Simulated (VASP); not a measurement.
A run of VASP 6.6.1:

Contents of INCAR:

```
PREC = Accurate
ENCUT = 750
EDIFF = 1E-7
ISMEAR = 0
SIGMA = 0.2
LREAL = F
LASPH = T
NELM = 200
ALGO = Normal
ISIF = 3
LWAVE = F
LCHARG = F
GGA = PE
IBRION = 2
NSW = 36
EDIFFG = -0.08
GGA_COMPAT = F
NELMIN = 4
LMAXMIX = 6
```

File KPOINTS:

```
Automatic mesh
0
Gamma
  3 3 4
```

The input POSCAR:

```
LiPr3N2
1.0
    5.9114849500      0.0000000000      0.0000000000
   -2.9557424800      5.1194961400      0.0000000000
    0.0000000000      0.0000000000      3.8156339300
Li Pr N
1 3 2
Direct
    0.0000000000      0.0000000000      0.0000000000
    0.5000000000      0.0000000000      0.5000000000
    0.5000000000      0.5000000000      0.5000000000
    0.0000000000      0.5000000000      0.5000000000
    0.3333333300      0.6666666700      0.0000000000
    0.6666666700      0.3333333300      0.0000000000
```

Potentials or basis: VASP PAW PBE potentials, release 64 (Li_sv, Pr_3, N), 4f in core.

The run is started by

```bash
$ cat potpaw_PBE.64/Li_sv/POTCAR potpaw_PBE.64/Pr_3/POTCAR potpaw_PBE.64/N/POTCAR > POTCAR
$ mpirun -np 1 vasp_std > vasp.out
```

Hardware: 1 thread of Intel(R) Xeon(R) Platinum 8488C (Sapphire Rapids) (shared host).

Q: Estimate the wall time of this run.

A: Run time: 5.3 min on 1 thread of Intel(R) Xeon(R) Platinum 8488C (Sapphire Rapids), with other jobs on the host, peak memory 0.34 GiB. Counts: scf iterations 77, k points 9, ion steps 6.
